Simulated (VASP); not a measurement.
# SnO in VASP: further runs, part 2 of 2

VASP 6.6.1.

**3. Single point, PBE+D3(BJ) (layers slid over each other)**

INCAR reads:

```
SYSTEM = SnO
  PREC = Accurate
  ENCUT = 520
  EDIFF = 1E-6
  ISMEAR = 0
  SIGMA = 0.05
  LREAL = .False.
  LASPH = .True.
  NELM = 120
  ALGO = Normal
  ISIF = 2
  LWAVE = .False.
  LCHARG = .False.
  LDIPOL = .True.
  IDIPOL = 3
  DIPOL = 0.5 0.5 0.401
  GGA = PE
  IVDW = 12
  NBANDS = 50
  GGA_COMPAT = .False.
  NELMDL = -8
```

KPOINTS reads:

```
regular mesh
0
Gamma
  7 8 1
  0 0 0
```

POSCAR reads:

```
SnO
1.0
    3.9397224397      0.0000000000      0.0000000000
    0.0000000000      3.3762906050      0.0000000000
    0.0000000000      0.0000000000     22.8268132960
Sn O
4 4
Direct
    0.1289478484      0.2500000000      0.3138154483
    0.6289478484      0.7500000000      0.1971365841
   -0.2460521516      0.2500000000      0.6057268317
    0.2539478484      0.7500000000      0.4890479675
    0.4310521516      0.7500000000      0.2846288212
   -0.0689478484      0.2500000000      0.2263232112
    0.0560521516      0.7500000000      0.5765402046
   -0.4439478484      0.2500000000      0.5182345946
```

Potentials or basis: VASP PAW PBE potentials, release 64 (Sn_d, O).

Launch:

```sh
cat potpaw_PBE.64/Sn_d/POTCAR potpaw_PBE.64/O/POTCAR > POTCAR
mpirun -np 1 vasp_std > vasp.out
```

OUTCAR:

```text
SYSTEM = SnO
   PREC = Accurate
   ENCUT = 520
   EDIFF = 1E-6
   ISMEAR = 0
   LREAL = .False.
   LASPH = .True.
   NELM = 120
   ISIF = 2
   GGA = PE
   IVDW = 12
   NELMDL = -8
 IVDW          = 12

 ion  position               nearest neighbor table
   1  0.129  0.250  0.314-   6 2.14   5 2.17   5 2.17   2 3.72   2 3.72   2 3.72   2 3.72
   2  0.629  0.750  0.197-   5 2.14   6 2.17   6 2.17   1 3.72   1 3.72   1 3.72   1 3.72
   3  0.754  0.250  0.606-   8 2.14   7 2.17   7 2.17   4 3.72   4 3.72   4 3.72   4 3.72
   4  0.254  0.750  0.489-   7 2.14   8 2.17   8 2.17   3 3.72   3 3.72   3 3.72   3 3.72
   5  0.431  0.750  0.285-   2 2.14   1 2.17   1 2.17
   6  0.931  0.250  0.226-   1 2.14   2 2.17   2 2.17
   7  0.056  0.750  0.577-   4 2.14   3 2.17   3 2.17
   8  0.556  0.250  0.518-   3 2.14   4 2.17   4 2.17

  LATTYP: Found a simple orthorhombic cell.
 ALAT       =     3.3762906050
 B/A-ratio  =     1.1668789511
 C/A-ratio  =     6.7609148520

[... 198 lines left out ...]

 k-point     1 :       0.0000    0.0000    0.0000
  band No.  band energies     occupation
      1     -20.8529      2.00000
      2     -20.8043      2.00000
      3     -20.5447      2.00000
      4     -20.4958      2.00000
      5     -20.4806      2.00000
      6     -20.4418      2.00000
[... 1049 lines left out ...]
     49       6.7392      0.00000
     50       6.8928      0.00000

------------------------ aborting loop because EDIFF is reached ----------------------------------------

 vacuum level on the upper side and lower side of the slab       (xc-potential included)        -0.151        -0.095

 Edisp (eV)   -1.33412

 E8    (eV) :    -0.5925

  FORCE on cell =-STRESS in cart. coord.  units (eV):
  Direction    XX          YY          ZZ          XY          YZ          ZX
  --------------------------------------------------------------------------------------
  -------------------------------------------------------------------------------------
  Total       0.03950     0.14474    -0.04012     0.00000     0.00000     0.06702
  in kB       0.20843     0.76372    -0.21168     0.00000     0.00000     0.35366
  external pressure =        0.25 kB  Pullay stress =        0.00 kB

 VOLUME and BASIS-vectors are now :
 -----------------------------------------------------------------------------
  energy-cutoff  :      520.00
  volume of cell :      303.63
      direct lattice vectors                 reciprocal lattice vectors
     3.939722440  0.000000000  0.000000000     0.253824988  0.000000000  0.000000000
     0.000000000  3.376290605  0.000000000     0.000000000  0.296183035  0.000000000
     0.000000000  0.000000000 22.826813296     0.000000000  0.000000000  0.043808130

 POSITION                                       TOTAL-FORCE (eV/Angst)
 -----------------------------------------------------------------------------------
      0.50802      0.84407      7.16341        -0.045347      0.000000      0.142490
      2.47788      2.53222      4.50000        -0.027899      0.000000     -0.071742
      2.97035      0.84407     13.82681        -0.028956      0.000000      0.068797
      1.00048      2.53222     11.16341        -0.018703      0.000000     -0.136536
      1.69823      2.53222      6.49717         0.031653      0.000000      0.027158
      3.66809      0.84407      5.16624         0.024275      0.000000     -0.023199
      0.22083      2.53222     13.16058         0.023049      0.000000      0.014007
      2.19069      0.84407     11.82964         0.041927      0.000000     -0.020974
 -----------------------------------------------------------------------------------
    total drift:                                0.000056     -0.000000      0.000268

  FREE ENERGIE OF THE ION-ELECTRON SYSTEM (eV)
  ---------------------------------------------------
  free  energy   TOTEN  =       -46.1075406877 eV

  energy  without entropy=      -46.1075406877  energy(sigma->0) =      -46.10754069

 vacuum level on the upper side and lower side of the slab         4.979         5.038
```

OSZICAR:

```text
N       E                     dE             d eps       ncg     rms          rms(c)
DAV:   1     0.957879775810E+03    0.95788E+03   -0.38077E+04  2144   0.184E+03
DAV:   2     0.139773903048E+03   -0.81811E+03   -0.78806E+03  2200   0.516E+02
DAV:   3    -0.382668042763E+02   -0.17804E+03   -0.17200E+03  2460   0.223E+02
[... 19 lines left out ...]
DAV:  23    -0.447734033644E+02   -0.22792E-04   -0.73809E-07  1544   0.740E-03    0.142E-03
DAV:  24    -0.447734146474E+02   -0.11283E-04   -0.49600E-07  1508   0.341E-03    0.745E-04
DAV:  25    -0.447734159725E+02   -0.13251E-05   -0.68675E-08  1462   0.185E-03    0.507E-04
DAV:  26    -0.447734169747E+02   -0.10022E-05   -0.82788E-08  1358   0.184E-03    0.141E-04
DAV:  27    -0.447734170946E+02   -0.11988E-06   -0.29187E-08  1448   0.117E-03
   1 F= -.46107541E+02 E0= -.46107541E+02  d E =-.100844E-17
```

Run time: 14 min. Hardware: 1 thread of Oxide Virtual Turin-like, shared host; peak memory 0.5 GiB.

What came out:

```
Free energy                : -46.1075 eV
Largest force              : 0.150 eV/Å
Band gap on the k mesh     : 2.20 eV (least direct gap 2.61 eV)
Dispersion energy per atom : -0.167 eV
```

Forces in eV/Å, atoms in the order of the input:
```
Sn  -0.045  0.000  0.142
Sn  -0.028  0.000 -0.072
Sn  -0.029  0.000  0.069
Sn  -0.019  0.000 -0.137
O    0.032  0.000  0.027
O    0.024  0.000 -0.023
O    0.023  0.000  0.014
O    0.042  0.000 -0.021
```

Levels at points of the mesh, in eV from the valence-band top:
```tsv
k point	band 37	band 38	band 39	band 40	band 41	band 42	band 43	band 44
(0.00, 0.00, 0.00)	-1.50	-1.41	-0.58	-0.06	3.28	3.51	3.59	4.45
(0.00, 0.50, 0.00)	-0.48	-0.45	-0.40	-0.35	2.48	2.48	2.64	2.65
```

Caveat: the cell differs from its parent crystal (layers slid over each other); spin-orbit coupling is left out, which moves the levels of the heavy elements.
